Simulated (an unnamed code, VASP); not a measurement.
**C in VASP and in the unnamed code**

```
C
1.0
     1.70622    0.00000    0.00000
     0.00000    1.70622    0.00000
     0.00000    0.00000    1.91483
C
1
Direct
  0.50000 0.50000 0.00000
```

Alike in both runs: task single point; functional PBE; k mesh 10 × 10 × 8; occupations gaussian, width 0.1 eV; no spin polarisation.

```csv
,VASP,unnamed code
version,VASP 6.6.1,unnamed code
potentials or method,"VASP PAW PBE potentials, release 64 (C)","scalar-relativistic, plane waves, PAW"
plane-wave cutoff (eV),520,420
valence electrons in the cell,4,4
```

The unnamed code gave:

* gap on the k mesh at the Fermi level (eV): none
* pressure (GPa): 4.0
* traceless stress, the component that is largest in VASP (GPa): 13.92

**Question.** What did VASP give for the same quantities?

**Answer.** gap on the k mesh at the Fermi level (eV): none; pressure (GPa): 4.2; traceless stress, the component that is largest in VASP (GPa): 13.81.

A gap of «none» marks a metal or a gap that the smearing closes.

The k mesh is coarse, so the values compare programs but aren't converged.

Time and hardware:

- unnamed code: 1.3 s of wall time on 1 thread of an Intel Xeon at 2.5 GHz (Skylake/Cascade Lake), started by `dft run input.yaml --threads 1 --pin off --max-ram 2560MiB --backend cpu --events-out ev --progress --plain --runs-dir out`.

Each time is that of a single run on a host shared with other jobs, which can slow it. A run may also have computed things that aren't shown. The unnamed code was a development build.
